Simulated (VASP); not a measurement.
Input of a VASP 6.6.1 run:

File INCAR:

```
PREC = Accurate
ENCUT = 520
EDIFF = 1E-7
ISMEAR = 0
SIGMA = 0.15
LREAL = F
LASPH = T
NELM = 80
ALGO = Fast
ISIF = 2
LWAVE = F
LCHARG = T
GGA = PE
LELF = T
LVHAR = T
NBANDS = 18
```

Contents of KPOINTS:

```
Automatic mesh
0
Gamma
  16 16 16
```

POSCAR

```
ZnCu
1.0
    3.0322075207      0.6466461649      0.6466461649
    0.6466461649      3.0322075207      0.6466461649
    0.6466461649      0.6466461649      3.0322075207
Zn Cu
1 1
Direct
    0.5000000000      0.5000000000      0.5000000000
    0.0000000000      0.0000000000      0.0000000000
```

Potentials or basis: VASP PAW PBE potentials, release 64 (Zn, Cu).

Command:

```console
$ cat potpaw_PBE.64/Zn/POTCAR potpaw_PBE.64/Cu/POTCAR > POTCAR
$ mpirun -np 1 vasp_std > vasp.out
```

**Question.** Estimate the band gap on the k mesh.

**Answer.** Zero (an odd number of electrons rules out a gap without spin polarisation).

**Question.** What does it give for the pressure?

**Answer.** 29.2 GPa.

Stress tensor (GPa, compression positive):
```
29.15 -2.98 -2.98
-2.98 29.15 -2.98
-2.98 -2.98 29.15
```

Caveat: the cell stands under pressure.

Timing: the PBE single point behind this (2 atoms in its input) took 70 s of wall time on one MPI rank of Intel Xeon 6975P-C (Granite Rapids). The host was shared with other jobs, which can slow a run.
